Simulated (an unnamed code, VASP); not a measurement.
# HfCl4F: VASP beside the unnamed code

```
Hf Cl F
1.0
     0.00000    4.51883    4.51883
     4.51883    0.00000    4.51883
     4.51883    4.51883    0.00000
Hf Cl F
1 4 1
Direct
  0.00000 0.00000 0.00000
  0.64149 0.64149 0.07552
  0.64149 0.07552 0.64149
  0.07552 0.64149 0.64149
  0.64149 0.64149 0.64149
  0.50000 0.50000 0.50000
```

Change from the starting cell: species swapped into the LiBH4 type (F-43m, No. 216).

Alike in both runs: task relaxation of cell and atoms; functional PBE; k mesh 8 × 8 × 8; occupations gaussian, width 0.1 eV; no spin polarisation.

|  | VASP | unnamed code |
| --- | --- | --- |
| version | VASP 6.6.1 | unnamed code |
| potentials or method | VASP PAW PBE potentials, release 64 (Hf_pv, Cl, F) | scalar-relativistic, plane waves, PAW |
| plane-wave cutoff (eV) | 600 | 420 |
| valence electrons in the cell | 45 | 61 |

VASP gave:

- gap on the k mesh at the Fermi level, each at its own relaxed structure (eV): none
- relaxed volume (Å³/atom): 31.09
- relaxed length of the cell vector where the two differ most in proportion (Å): 6.414

Q: Which values does the unnamed code return?

A: gap on the k mesh at the Fermi level, each at its own relaxed structure (eV): none; relaxed volume (Å³/atom): 31.20; relaxed length of the cell vector where the two differ most in proportion (Å): 6.421.

A gap of «none» marks a metal or a gap that the smearing closes. VASP's potentials hold 45 valence electrons a cell and the unnamed code's 61, so a difference there can come from the potentials and not from the codes. The unnamed code's warnings: xc potential rough in thin density.

Spin-orbit coupling is off throughout.

How long it took:

- unnamed code: 89 s of wall time on 1 thread of an Intel Xeon Platinum 8259CL (Skylake/Cascade Lake), started by `dft run input.yaml --threads 1 --pin off --max-ram 2560MiB --backend cpu --events-out ev --progress --plain --runs-dir out`.

Each time is that of a single run on a shared host, so it is rough. The unnamed code's time covers its whole relaxation, of 5 steps. The unnamed code was a development build.
